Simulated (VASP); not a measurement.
Write the native input for VASP 6.6.1 that does the following.

```yaml
Task: single point
Functional: LDA
Potentials_or_basis: VASP PAW LDA potentials, release 64 (Cl, Bi_d)
Cutoff: 590 eV
k_mesh: 1 × 1 × 1
Occupations: gaussian, width 0.03 eV
Spin: no spin polarisation
Tolerance_level: screening
Purpose: forces
Further_INCAR_settings: ALGO = Normal; EDIFF = 1e-06; NBANDS = 42; NELMDL = -8; ISIF = 0
```

The structure of Cl3Bi lies in POSCAR:

```
BiCl3
1.0
   11.0000000000      0.0000000000      0.0000000000
    0.0000000000     13.0000000000      0.0000000000
    0.0000000000      0.0000000000     13.0000000000
Cl Bi
3 1
Direct
    0.5854136400      0.5554884600      0.6252730800
    0.5081954500      0.3648423100      0.4287038500
    0.4548681800      0.6383884600      0.3799576900
    0.4169500000      0.5120115400      0.5170730700
```

This cell differs from its parent crystal: last atom moved by 0.05 Å along z.

One way to write it, as run:

INCAR

```
GGA = CA
ISMEAR = 0
SIGMA = 0.03
LWAVE = F
LCHARG = F
ISIF = 0
PREC = Accurate
LASPH = T
LREAL = F
ALGO = Normal
EDIFF = 1E-6
NELM = 120
GGA_COMPAT = F
ENCUT = 590
EFERMI = MIDGAP
NELMDL = -8
NBANDS = 42
```

KPOINTS

```
k-points
0
Gamma
  1 1 1
```

Potentials or basis: VASP PAW LDA potentials, release 64 (Cl, Bi_d).

The run is started by

```console
$ cat potpaw_LDA.64/Cl/POTCAR potpaw_LDA.64/Bi_d/POTCAR > POTCAR
$ mpirun -np 1 vasp_gam > vasp.out
```

It gave:

The largest force is 0.720 eV/Å. The gap between the frontier levels is 4.50 eV.

Caveat: the cell differs from its parent crystal (last atom moved by 0.05 Å along z); spin-orbit coupling is left out, which moves the levels of the heavy elements.

It took 4.5 min on 1 thread of AMD EPYC 7R13 Processor (Zen 3), on a shared host, peak memory 1.1 GiB.
